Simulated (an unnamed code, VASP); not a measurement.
**One calculation of Mg, two programs**

The input INCAR:

```
  ALGO = Normal
  EDIFF = 1E-7
  EDIFFG = -0.05
  ENCUT = 600
  GGA = PS
  IBRION = 2
  ISIF = 3
  ISMEAR = 0
  LASPH = T
  LCHARG = F
  LREAL = F
  LWAVE = F
  NELM = 60
  NSW = 80
  PREC = Accurate
  SIGMA = 0.1
```

KPOINTS

```
k-points
0
Gamma
  10 10 10
```

File POSCAR:

```
Mg
1.0
    0.0000000000      1.8878987010      1.8878987010
    1.8878987010      0.0000000000      1.8878987010
    1.8878987010      1.8878987010      0.0000000000
Mg
1
Direct
    0.0000000000      0.0000000000      0.0000000000
```

Input for the unnamed code:

```yaml
crystal:
  lattice:
    - [0.0, 1.887898701, 1.887898701]
    - [1.887898701, 0.0, 1.887898701]
    - [1.887898701, 1.887898701, 0.0]
  atoms:
    - { symbol: Mg, position: [0.0, 0.0, 0.0] }
basis:
  ecutwfc: 420
kpoints:
  mp_grid: { grid: [10, 10, 10] }
hamiltonian:
  xc: pbesol
scf:
  occupations: { method: gaussian, width: 0.1 }
output:
  forces: true
  stress: true
  eigenvalues: true
relax:
  adjacent_minimum: "off"
  f_tol: 0.05
  max_steps: 60
  cell: { stress_tol: 0.5 }
```

Alike in both runs: task relaxation of cell and atoms; functional PBEsol; k mesh 10 × 10 × 10; occupations gaussian, width 0.1 eV; no spin polarisation.

|  | VASP | unnamed code |
| --- | --- | --- |
| version | VASP 6.6.1 | unnamed code |
| potentials or method | VASP PAW PBE potentials, release 64 (Mg), cutoff 600 eV | scalar-relativistic, plane waves, PAW |
| valence electrons in the cell | 2 | 10 |

The unnamed code gave:

| Property | Result |
| --- | --- |
| gap on the k mesh at the Fermi level, each at its own relaxed structure (eV) | none |
| relaxed volume (Å³/atom) | 22.47 |
| relaxed cell length with the largest relative difference (Å) | 3.167 |

Q: Which values does VASP return?

A: gap on the k mesh at the Fermi level, each at its own relaxed structure (eV): none; relaxed volume (Å³/atom): 22.67; relaxed cell length with the largest relative difference (Å): 3.177.

VASP's potentials were made for PBE, not for PBEsol. A gap of «none» marks a metal or a gap that the smearing closes. VASP's potentials hold 2 valence electrons a cell and the unnamed code's 10, so a difference there can come from the potentials and not from the codes.

Noted on VASP's run: the volume moved by over 15 %.

How long it took:

|  | unnamed code | VASP |
| --- | --- | --- |
| wall time | 4.5 s | not given |
| run on | 1 thread | 1 core |
| processor | virtual AMD Turin (Zen 5) | Intel Xeon 8259CL |
| launch command | `dft run input.yaml --threads 1 --pin off --max-ram 2560MiB --backend cpu --events-out ev --progress --plain --runs-dir out` | `mpirun -np 1 vasp_std > vasp.out` |

Each time is that of a single run on a host shared with other jobs, which can slow it. The unnamed code's time covers its whole relaxation, of 9 steps. The unnamed code was a development build.
